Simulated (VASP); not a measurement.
# Ru (Im-3m) in VASP: single point with PBE+D3(BJ)

Aim: the single point of Ru with PBE+D3(BJ).

Program: VASP 6.6.1. These are calculated values, not measurements. Logs are shortened: lines on timing, memory, paths and dates and some standing lists are left out, and cuts for length are marked.

**1. The cell of the first run**

It takes space group Im-3m (No. 229, cubic). The conventional cell has a = 3.028 Å, b = 3.028 Å, c = 3.028 Å, α = 90.00°, β = 90.00°, γ = 90.00°. Within 3.5 Å of Ru (site symmetry m-3m) lie 14 Ru at 2.62 to 3.03 Å.

This isn't the form of Ru at room conditions, which is hcp.

**2. Single point, PBE+D3(BJ)**

Input file INCAR:

```
ALGO = Normal
EDIFF = 1E-6
ENCUT = 500
GGA = PE
GGA_COMPAT = F
ISIF = 2
ISMEAR = 0
IVDW = 12
LASPH = T
LCHARG = F
LREAL = F
LWAVE = F
NBANDS = 13
NELM = 120
PREC = Accurate
SIGMA = 0.1
```

Input file KPOINTS:

```
k-points
0
Gamma
  20 20 20
```

Input file POSCAR:

```
Ru
1.0
   -1.5141561744      1.5141561744      1.5141561744
    1.5141561744     -1.5141561744      1.5141561744
    1.5141561744      1.5141561744     -1.5141561744
Ru
1
Direct
    0.0000000000      0.0000000000      0.0000000000
```

Potentials or basis: VASP PAW PBE potentials, release 64 (Ru_pv).

The run is started by

```bash
cat potpaw_PBE.64/Ru_pv/POTCAR > POTCAR
mpirun -np 1 vasp_std > vasp.out
```

OUTCAR:

```text
EDIFF = 1E-6
   ENCUT = 500
   GGA = PE
   ISIF = 2
   ISMEAR = 0
   IVDW = 12
   LASPH = T
   LREAL = F
   NELM = 120
   PREC = Accurate
 IVDW          = 12

 ion  position               nearest neighbor table
   1  0.000  0.000  0.000-

  LATTYP: Found a body centered cubic cell.
 ALAT       =     3.0283123488

  Lattice vectors:

 A1 = (  -1.5141561744,   1.5141561744,   1.5141561744)
 A2 = (   1.5141561744,  -1.5141561744,   1.5141561744)
 A3 = (   1.5141561744,   1.5141561744,  -1.5141561744)

Analysis of symmetry for initial positions (statically):
=====================================================================
 Subroutine PRICEL returns:
 Original cell was already a primitive cell.

 Routine SETGRP: Setting up the symmetry group for a
 body centered cubic supercell.

 Subroutine GETGRP returns: Found 48 space group operations
 (whereof 48 operations were pure point group operations)
 out of a pool of 48 trial point group operations.

The static configuration has the point symmetry O_h .

Analysis of symmetry for dynamics (positions and initial velocities):
=====================================================================
 Subroutine PRICEL returns:
 Original cell was already a primitive cell.

 Routine SETGRP: Setting up the symmetry group for a
 body centered cubic supercell.

 Subroutine GETGRP returns: Found 48 space group operations
 (whereof 48 operations were pure point group operations)
 out of a pool of 48 trial point group operations.

The dynamic configuration has the point symmetry O_h .

 Subroutine INISYM returns: Found 48 space group operations
 (whereof 48 operations are pure point group operations),
 and found     1 'primitive' translations

----------------------------------------------------------------------------------------

                                     Primitive cell

  volume of cell :      13.8858

  direct lattice vectors                    reciprocal lattice vectors
    -1.514156174  1.514156174  1.514156174     0.000000000  0.330216928  0.330216928
     1.514156174 -1.514156174  1.514156174     0.330216928  0.000000000  0.330216928
     1.514156174  1.514156174 -1.514156174     0.330216928  0.330216928  0.000000000

  length of vectors
     2.622595425  2.622595425  2.622595425     0.466997258  0.466997258  0.466997258

  position of ions in fractional coordinates (direct lattice)
     0.000000000  0.000000000  0.000000000

  ion indices of the primitive-cell ions
   primitive index   ion index
                 1           1

----------------------------------------------------------------------------------------

 KPOINTS: k-points

Automatic generation of k-mesh.
 Grid dimensions read from file:
 generate k-points for:   20   20   20

 Generating k-lattice:

  Cartesian coordinates                     Fractional coordinates (reciprocal lattice)
     0.000000000  0.016510846  0.016510846     0.050000000  0.000000000  0.000000000
     0.016510846  0.000000000  0.016510846     0.000000000  0.050000000  0.000000000
     0.016510846  0.016510846  0.000000000     0.000000000  0.000000000  0.050000000

  Length of vectors
     0.023349863  0.023349863  0.023349863

  Shift w.r.t. Gamma in fractional coordinates (k-lattice)
     0.000000000  0.000000000  0.000000000

 Subroutine IBZKPT returns following result:
 ===========================================

 Found    256 irreducible k-points:

 Following reciprocal coordinates:
            Coordinates               Weight
  0.000000  0.000000  0.000000      1.000000
  0.050000  0.000000  0.000000     12.000000
  0.100000  0.000000  0.000000     12.000000
  0.150000  0.000000  0.000000     12.000000
  0.200000  0.000000  0.000000     12.000000
  0.250000  0.000000  0.000000     12.000000
[... 16 lines left out ...]
  0.200000  0.100000  0.000000     48.000000
  0.250000  0.100000 -0.000000     48.000000
 [... further k-points ...]
   k-points           NKPTS =    256   k-points in BZ     NKDIM =    256   number of bands    NBANDS=     13
   number of dos      NEDOS =    301   number of ions     NIONS =      1
   total plane-waves  NPLWV =   8000
   dimension x,y,z NGX =    20 NGY =   20 NGZ =   20
   dimension x,y,z NGXF=    40 NGYF=   40 NGZF=   40
   ions per type =               1
   NGX,Y,Z   is equivalent  to a cutoff of  12.68, 12.68, 12.68 a.u.
   NGXF,Y,Z  is equivalent  to a cutoff of  25.36, 25.36, 25.36 a.u.
 SYSTEM =  unknown system
   PREC   = accura    normal or accurate (medium, high low for compatibility)
   ISTART =      0    job   : 0-new  1-cont  2-samecut
   ICHARG =      2    charge: 1-file 2-atom 10-const
   ISPIN  =      1    spin polarized calculation?
   LNONCOLLINEAR =      F non collinear calculations
   LSORBIT =      F    spin-orbit coupling
   LASPH  =      T    aspherical Exc in radial PAW
   ENCUT  =  500.0 eV  36.75 Ry    6.06 a.u.   4.78  4.78  4.78*2*pi/ulx,y,z
   NELM   =    120;   NELMIN=  2; NELMDL= -5     # of ELM steps
   EDIFF  = 0.1E-05   stopping-criterion for ELM
   LREAL  =      F    real-space projection
   EDIFFG = 0.1E-04   stopping-criterion for IOM
   NSW    =      0    number of steps for IOM
   IBRION =     -1    ionic relax: 0-MD 1-quasi-New 2-CG
   NFREE  =      0    steps in history (QN), initial steepest desc. (CG)
   ISIF   =      2    stress and relaxation
   ISYM   =      2    0-nonsym 1-usesym 2-fastsym
   POTIM  = 0.5000    time-step for ionic-motion
   TEBEG  =    0.0;   TEEND  =   0.0 temperature during run
   PSTRESS=    0.0 pullay stress
   NELECT =      14.0000    total number of electrons
   NUPDOWN=      -1.0000    fix difference up-down
   EMIN   =  10.00;   EMAX   =-10.00  energy-range for DOS
   EFERMI =   0.00;   METHOD = LEGACY
   ISMEAR =     0;   SIGMA  =   0.10  broadening in eV -4-tet -1-fermi 0-gaus
   EFERMI_NEDOS =   21; number of points for ismear=-14 and -15
   IALGO  =     38    algorithm
   IMIX   =      4    mixing-type and parameters
     AMIX     =   0.40;   BMIX     =  1.00
     AMIX_MAG =   1.60;   BMIX_MAG =  1.00
  volume/ion in A,a.u.               =      13.89        93.71
  Fermi-wavevector in a.u.,A,eV,Ry     =   1.641573  3.102123 36.664457  2.694762
  Thomas-Fermi vector in A             =   2.732021
   LORBIT       =      0    0 simple, 1 ext, 2 COOP (PROOUT), +10 PAW based schemes
   GGA     = PE    functional components
   LHFCALC =     F    Hartree Fock is set to
   AEXX    =    0.0000 exact exchange contribution
   IVDW    =    12    specifies the selected vdW correction
   LEPSILON=     F    determine dielectric tensor
   LRPA    =     F    only Hartree local field effects (RPA)
 non-spin polarized calculation
 Gauss-broadening in eV      SIGMA  =   0.10
  energy-cutoff  :      500.00
  volume of cell :       13.89
 maximum number of plane-waves:       370
   NGX =  9   NGY =  9   NGZ =  9

 number of electron      13.9999998 magnetization

 Free energy of the ion-electron system (eV)
  ---------------------------------------------------
  ext. energy  EPLUGINS =         0.00000000
  ---------------------------------------------------
  free energy    TOTEN  =        -8.60233615 eV

  energy without entropy =       -8.59184384  energy(sigma->0) =       -8.59708999

 E-fermi :  12.5888     XC(G=0): -13.9690

 val. band max:       12.5862112151   @ k =   0.4000   0.0500   0.0000
 cond. band min:      12.5970162508   @ k =   0.1500   0.0500   0.0000
 fundamental gap:      0.0108050356
 Fermi energy:        12.5887706227

 k-point     1 :       0.0000    0.0000    0.0000
  band No.  band energies     occupation
      1     -29.9725      2.00000
      2     -29.9725      2.00000
      3     -29.9725      2.00000
      4       4.5789      2.00000
      5       9.7674      2.00000
      6       9.7674      2.00000
      7       9.7674      2.00000
      8      12.4981      1.80034
      9      12.4981      1.80034
     10      23.1235      0.00000
     11      29.7505      0.00000
     12      29.7505      0.00000
     13      29.7505      0.00000

 k-point     2 :       0.0500    0.0000    0.0000
  band No.  band energies     occupation
      1     -29.9984      2.00000
      2     -29.9808      2.00000
      3     -29.9726      2.00000
      4       4.6901      2.00000
      5       9.7158      2.00000
      6       9.7645      2.00000
      7       9.8627      2.00000
      8      12.4285      1.97662
      9      12.5011      1.78498
     10      23.1236      0.00000
     11      29.8134      0.00000
     12      29.8770      0.00000
     13      29.9234      0.00000

 k-point     3 :       0.1000    0.0000    0.0000
  band No.  band energies     occupation
      1     -30.0731      2.00000
      2     -30.0048      2.00000
      3     -29.9729      2.00000
      4       5.0115      2.00000
      5       9.5694      2.00000
      6       9.7488      2.00000
      7      10.1448      2.00000
      8      12.2588      2.00000
      9      12.5120      1.72262
     10      23.1237      0.00000
     11      29.9530      0.00000
     12      30.1668      0.00000
     13      30.4310      0.00000
[... 305 lines left out ...]
 k-point    23 :       0.2000    0.1000    0.0000
  band No.  band energies     occupation
      1     -30.5173      2.00000
      2     -30.1414      2.00000
      3     -30.0079      2.00000
      4       6.8133      2.00000
      5       8.8566      2.00000
      6       9.4530      2.00000
      7      11.8423      2.00000
      8      12.4583      1.93492
      9      12.8444      0.00030
     10      23.1234      0.00000
     11      29.0341      0.00000
     12      29.2899      0.00000
     13      32.8980      0.00000

 k-point    24 :       0.2500    0.1000   -0.0000
  band No.  band energies     occupation
      1     -30.6520      2.00000
      2     -30.1998      2.00000
      3     -30.0099      2.00000
      4       7.0126      2.00000
      5       8.6002      2.00000
      6       9.8748      2.00000
      7      11.9727      2.00000
      8      12.8768      0.00005
      9      13.4550      0.00000
     10      23.1233      0.00000
     11      27.5921      0.00000
     12      28.4785      0.00000
     13      33.3809      0.00000

 [... further k-points ...]

------------------------ aborting loop because EDIFF is reached ----------------------------------------

 Edisp (eV)   -0.60911

 E8    (eV) :    -0.2776

  FORCE on cell =-STRESS in cart. coord.  units (eV):
  Direction    XX          YY          ZZ          XY          YZ          ZX
  --------------------------------------------------------------------------------------
  -------------------------------------------------------------------------------------
  Total      -0.00539    -0.00539    -0.00539    -0.00000     0.00000    -0.00000
  in kB      -0.62239    -0.62239    -0.62239    -0.00000     0.00000    -0.00000
  external pressure =       -0.62 kB  Pullay stress =        0.00 kB

 VOLUME and BASIS-vectors are now :
 -----------------------------------------------------------------------------
  energy-cutoff  :      500.00
  volume of cell :       13.89
      direct lattice vectors                 reciprocal lattice vectors
    -1.514156174  1.514156174  1.514156174     0.000000000  0.330216928  0.330216928
     1.514156174 -1.514156174  1.514156174     0.330216928  0.000000000  0.330216928
     1.514156174  1.514156174 -1.514156174     0.330216928  0.330216928  0.000000000

 POSITION                                       TOTAL-FORCE (eV/Angst)
 -----------------------------------------------------------------------------------
      0.00000      0.00000      0.00000         0.000000     -0.000000      0.000000
 -----------------------------------------------------------------------------------
    total drift:                                0.000000      0.000000      0.000000

  FREE ENERGIE OF THE ION-ELECTRON SYSTEM (eV)
  ---------------------------------------------------
  free  energy   TOTEN  =        -9.2114426005 eV

  energy  without entropy=       -9.2009502927  energy(sigma->0) =       -9.20619645
```

Wall time 29 s (1 thread of Intel Xeon 8259CL, shared host); peak memory 0.17 GiB.

Results:

```yaml
Free_energy: -9.2114 eV
Pressure: -0.1 GPa
Band_gap_on_the_k_mesh: zero (bands 7 and 8 overlap by 3.60 eV)
Dispersion_energy_per_atom: -0.609 eV
```

Levels at points of the mesh, in eV from the Fermi level:
| k point | band 3 | band 4 | band 5 | band 6 | band 7 | band 8 | band 9 | band 10 | band 11 | band 12 |
| --- | --- | --- | --- | --- | --- | --- | --- | --- | --- | --- |
| (0.00, 0.00, 0.00) | -42.56 | -8.01 | -2.82 | -2.82 | -2.82 | -0.09 | -0.09 | 10.53 | 17.16 | 17.16 |
| (0.50, 0.00, 0.00) | -42.56 | -6.21 | -4.59 | -0.11 | 0.37 | 1.20 | 2.45 | 10.30 | 10.55 | 13.64 |
| (0.50, 0.50, 0.50) | -43.27 | -6.31 | -6.31 | 1.84 | 1.84 | 1.84 | 9.37 | 9.37 | 9.37 | 10.53 |
